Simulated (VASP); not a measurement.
# Li2GaOsC6N6 (Fm-3m) in VASP: single point with PBE

Aim: the single point of Li2GaOsC6N6 with PBE.

Program: VASP 6.6.1. These are calculated values, not measurements. Logs are shortened: lines on timing, memory, paths and dates and some standing lists are left out, and cuts for length are marked.

### Step 1. The cell of the first run

It takes space group Fm-3m (No. 225, cubic). The conventional cell has a = 10.454 Å, b = 10.454 Å, c = 10.454 Å, α = 90.00°, β = 90.00°, γ = 90.00°. Within 4.9 Å of Li (site symmetry -43m) lie 12 N at 3.74 Å and 12 C at 3.74 Å and 4 Ga at 4.53 Å and 4 Os at 4.53 Å. Ga (site symmetry m-3m) has 6 N at 2.03 Å within 2.7 Å. Within 2.7 Å of Os (site symmetry m-3m) lie 6 C at 2.02 Å. C (site symmetry 4mm) has 1 N at 1.17 Å within 1.6 Å. Within 1.6 Å of N (site symmetry 4mm) lie 1 C at 1.17 Å.

### Step 2. Single point, PBE, collinear spin

INCAR

```
PREC = Accurate
ENCUT = 880
EDIFF = 1E-6
ISMEAR = 0
SIGMA = 0.1
LREAL = Auto
LASPH = T
NELM = 200
ALGO = Normal
ISIF = 2
LWAVE = F
LCHARG = F
ISPIN = 2
MAGMOM = 0 0 0 1 0 0 0 0 0 0 0 0 0 0 0 0
LORBIT = 11
LMAXMIX = 4
GGA = PE
NBANDS = 62
GGA_COMPAT = F
```

KPOINTS

```
Automatic mesh
0
Gamma
  4 4 4
```

POSCAR

```
Li2GaOsC6N6
1.0
    0.0000000000      5.2268812201      5.2268812201
    5.2268812201      0.0000000000      5.2268812201
    5.2268812201      5.2268812201      0.0000000000
Li Ga Os C N
2 1 1 6 6
Direct
    0.2500000000      0.2500000000      0.2500000000
    0.7500000000      0.7500000000      0.7500000000
    0.5000000000      0.5000000000      0.5000000000
    0.0000000000      0.0000000000      0.0000000000
    0.8068926712      0.1931073288      0.1931073288
    0.1931073288      0.8068926712      0.1931073288
    0.1931073288      0.1931073288      0.8068926712
    0.1931073288      0.8068926712      0.8068926712
    0.8068926712      0.1931073288      0.8068926712
    0.8068926712      0.8068926712      0.1931073288
    0.6945337277      0.3054662723      0.3054662723
    0.3054662723      0.6945337277      0.3054662723
    0.3054662723      0.3054662723      0.6945337277
    0.3054662723      0.6945337277      0.6945337277
    0.6945337277      0.3054662723      0.6945337277
    0.6945337277      0.6945337277      0.3054662723
```

Potentials or basis: VASP PAW PBE potentials, release 64 (Li_sv, Ga_d, Os_sv_GW, C, N).

Run with:

```
cat potpaw_PBE.64/Li_sv/POTCAR potpaw_PBE.64/Ga_d/POTCAR potpaw_PBE.64/Os_sv_GW/POTCAR potpaw_PBE.64/C/POTCAR potpaw_PBE.64/N/POTCAR > POTCAR
mpirun -np 1 vasp_std > vasp.out
```

OUTCAR:

```text
PREC = Accurate
   ENCUT = 880
   EDIFF = 1E-6
   ISMEAR = 0
   LREAL = Auto
   LASPH = T
   NELM = 200
   ISIF = 2
   ISPIN = 2
   LORBIT = 11
   GGA = PE

 ion  position               nearest neighbor table
   1  0.250  0.250  0.250-
   2  0.750  0.750  0.750-
   3  0.500  0.500  0.500-  11 2.03  12 2.03  13 2.03  14 2.03  15 2.03  16 2.03
   4  0.000  0.000  0.000-   5 2.02   6 2.02   7 2.02   8 2.02   9 2.02  10 2.02
   5  0.807  0.193  0.193-  11 1.17   4 2.02
   6  0.193  0.807  0.193-  12 1.17   4 2.02
   7  0.193  0.193  0.807-  13 1.17   4 2.02
   8  0.193  0.807  0.807-  14 1.17   4 2.02
   9  0.807  0.193  0.807-  15 1.17   4 2.02
  10  0.807  0.807  0.193-  16 1.17   4 2.02
  11  0.695  0.305  0.305-   5 1.17   3 2.03
  12  0.305  0.695  0.305-   6 1.17   3 2.03
  13  0.305  0.305  0.695-   7 1.17   3 2.03
  14  0.305  0.695  0.695-   8 1.17   3 2.03
  15  0.695  0.305  0.695-   9 1.17   3 2.03
  16  0.695  0.695  0.305-  10 1.17   3 2.03

  LATTYP: Found a face centered cubic cell.
 ALAT       =    10.4537624402

  Lattice vectors:

 A1 = (   0.0000000000,   5.2268812201,   5.2268812201)
 A2 = (   5.2268812201,   0.0000000000,   5.2268812201)
 A3 = (   5.2268812201,   5.2268812201,   0.0000000000)

Analysis of symmetry for initial positions (statically):
=====================================================================
 Subroutine PRICEL returns:
 Original cell was already a primitive cell.

 Routine SETGRP: Setting up the symmetry group for a
 face centered cubic supercell.

 Subroutine GETGRP returns: Found 48 space group operations
 (whereof 48 operations were pure point group operations)
 out of a pool of 48 trial point group operations.

The static configuration has the point symmetry O_h .

Analysis of symmetry for dynamics (positions and initial velocities):
=====================================================================
 Subroutine PRICEL returns:
 Original cell was already a primitive cell.

 Routine SETGRP: Setting up the symmetry group for a
 face centered cubic supercell.

 Subroutine GETGRP returns: Found 48 space group operations
 (whereof 48 operations were pure point group operations)
 out of a pool of 48 trial point group operations.

The dynamic configuration has the point symmetry O_h .
[... 165 lines left out ...]

 Free energy of the ion-electron system (eV)
  ---------------------------------------------------
  ext. energy  EPLUGINS =         0.00000000
  ---------------------------------------------------
  free energy    TOTEN  =      -121.56760710 eV

  energy without entropy =     -121.54894278  energy(sigma->0) =     -121.55827494

 E-fermi :   3.2655     XC(G=0):  -7.7142

 val. band max:        3.2650977228   @ k =   0.5000   0.0000   0.0000
 cond. band min:       3.2655500006   @ k =   0.5000   0.0000   0.0000
 fundamental gap:      0.0004522779
 Fermi energy:         3.2654562537

 spin component 1

 k-point     1 :       0.0000    0.0000    0.0000
  band No.  band energies     occupation
      1     -85.0491      1.00000
      2     -47.1173      1.00000
      3     -47.1173      1.00000
      4     -44.4700      1.00000
      5     -44.4700      1.00000
      6     -44.4700      1.00000
[... 461 lines left out ...]
     55       5.3166      0.00000
     56       5.3230      0.00000
 Fermi energy:         3.2654562537

 spin component 2

 k-point     1 :       0.0000    0.0000    0.0000
  band No.  band energies     occupation
      1     -85.0491      1.00000
      2     -47.1175      1.00000
      3     -47.1175      1.00000
      4     -44.4700      1.00000
      5     -44.4700      1.00000
      6     -44.4700      1.00000
[... 461 lines left out ...]
     55       5.3166      0.00000
     56       5.3230      0.00000
 [bands above 56 left out]

------------------------ aborting loop because EDIFF is reached ----------------------------------------

  FORCE on cell =-STRESS in cart. coord.  units (eV):
  Direction    XX          YY          ZZ          XY          YZ          ZX
  --------------------------------------------------------------------------------------
  -------------------------------------------------------------------------------------
  Total        0.7911869      0.7911869      0.7911869      0.0000000      0.0000000      0.0000000
  in kB        4.4384549      4.4384549      4.4384549      0.0000000      0.0000000      0.0000000
  external PRESSURE =       4.4384549 kB  Pullay stress =       0.0000000 kB

 VOLUME and BASIS-vectors are now :
 -----------------------------------------------------------------------------
  energy-cutoff  :      880.00
  volume of cell :      285.60
      direct lattice vectors                 reciprocal lattice vectors
     0.000000000  5.226881220  5.226881220    -0.095659339  0.095659339  0.095659339
     5.226881220  0.000000000  5.226881220     0.095659339 -0.095659339  0.095659339
     5.226881220  5.226881220  0.000000000     0.095659339  0.095659339 -0.095659339

 POSITION                                       TOTAL-FORCE (eV/Angst)
 -----------------------------------------------------------------------------------
      2.61344      2.61344      2.61344         0.000000      0.000000      0.000000
      7.84032      7.84032      7.84032         0.000000      0.000000     -0.000000
      5.22688      5.22688      5.22688         0.000000      0.000000     -0.000000
      0.00000      0.00000      0.00000         0.000000      0.000000      0.000000
      2.01870      5.22688      5.22688        -0.352417      0.000000      0.000000
      5.22688      2.01870      5.22688         0.000000     -0.352417      0.000000
[... 8 lines left out ...]
      5.22688      7.26049      5.22688         0.000000     -0.333441      0.000000
      5.22688      5.22688      7.26049         0.000000      0.000000     -0.333441
 -----------------------------------------------------------------------------------
    total drift:                               -0.000000     -0.000000     -0.000000

  FREE ENERGIE OF THE ION-ELECTRON SYSTEM (eV)
  ---------------------------------------------------
  free  energy   TOTEN  =      -121.5676070983 eV

  energy  without entropy=     -121.5489427775  energy(sigma->0) =     -121.55827494

 total charge

# of ion       s       p       d       f       tot
--------------------------------------------------
    1        2.011   0.003   0.000   0.000   2.014
    2        2.011   0.003   0.000   0.000   2.014
    3        0.611   0.716  10.231   0.000  11.558
    4        3.408   6.162   5.289   0.247  15.106
    5        0.952   1.630   0.000   0.000   2.582
    6        0.952   1.630   0.000   0.000   2.582
[... 8 lines left out ...]
   15        1.289   2.593   0.000   0.000   3.882
   16        1.289   2.593   0.000   0.000   3.882
--------------------------------------------------
tot         21.488  32.220  15.519   0.247  69.474

 magnetization (x)

# of ion       s       p       d       f       tot
--------------------------------------------------
    1       -0.000  -0.000   0.000   0.000  -0.000
    2       -0.000  -0.000   0.000   0.000  -0.000
    3       -0.000  -0.000  -0.000   0.000  -0.000
    4       -0.000  -0.000  -0.000  -0.000  -0.000
    5       -0.000  -0.000   0.000   0.000  -0.000
    6       -0.000  -0.000   0.000   0.000  -0.000
[... 8 lines left out ...]
   15       -0.000  -0.000   0.000   0.000  -0.000
   16       -0.000  -0.000   0.000   0.000  -0.000
--------------------------------------------------
tot         -0.000  -0.000  -0.000  -0.000  -0.000
```

OSZICAR:

```text
N       E                     dE             d eps       ncg     rms          rms(c)
DAV:   1     0.119713633416E+04    0.11971E+04   -0.51543E+04  2052   0.213E+03
DAV:   2     0.742194686001E+02   -0.11229E+04   -0.10460E+04  2320   0.566E+02
[... 13 lines left out ...]
DAV:  16    -0.121567904974E+03   -0.10052E-03   -0.10236E-04  2380   0.250E-02    0.251E-02
DAV:  17    -0.121567814653E+03    0.90321E-04   -0.88503E-05  2084   0.311E-02    0.250E-02
DAV:  18    -0.121567609316E+03    0.20534E-03   -0.71546E-04  2314   0.724E-02    0.147E-02
DAV:  19    -0.121567592944E+03    0.16373E-04   -0.22765E-04  2524   0.354E-02    0.757E-03
DAV:  20    -0.121567606893E+03   -0.13950E-04   -0.32890E-05  2602   0.217E-02    0.405E-03
DAV:  21    -0.121567607098E+03   -0.20522E-06   -0.74156E-06  1996   0.717E-03
   1 F= -.12156761E+03 E0= -.12155827E+03  d E =-.186643E-01  mag=    -0.0012
```

stdout:

```text
POSCAR found type information on POSCAR LiGaOsC N
 POSCAR found :  5 types and      16 ions
 scaLAPACK will be used
 LDA part: xc-table for (Slater+PW92), standard interpolation
 POSCAR, INCAR and KPOINTS ok, starting setup
 FFT: planning ... GRIDC
 FFT: planning ... GRID_SOFT
 FFT: planning ... GRID
 WAVECAR not read
 entering main loop
```

It took 12 min on 1 thread of Intel Xeon 6975P-C (Granite Rapids), shared host; peak memory 1.3 GiB.

Results:

```yaml
Free_energy: -121.5676 eV
Pressure: 0.4 GPa
Largest_force: 0.352 eV/Å
Net_moment: 0.00 μB per cell
Valence_electrons_inside_the_program's_atomic_spheres: Li 2.01; Ga 11.56; Os 15.11; C 2.58; N 3.88
```

Forces in eV/Å, atoms in the order of the input:
```
Li   0.000  0.000  0.000
Li   0.000  0.000  0.000
Ga   0.000  0.000  0.000
Os   0.000  0.000  0.000
C   -0.352  0.000  0.000
C    0.000 -0.352  0.000
C    0.000  0.000 -0.352
C    0.352  0.000  0.000
C    0.000  0.352  0.000
C    0.000  0.000  0.352
N    0.333  0.000  0.000
N    0.000  0.333  0.000
N    0.000  0.000  0.333
N   -0.333  0.000  0.000
N    0.000 -0.333  0.000
N    0.000  0.000 -0.333
```

Caveat: spin-orbit coupling is left out, which moves the levels of the heavy elements.
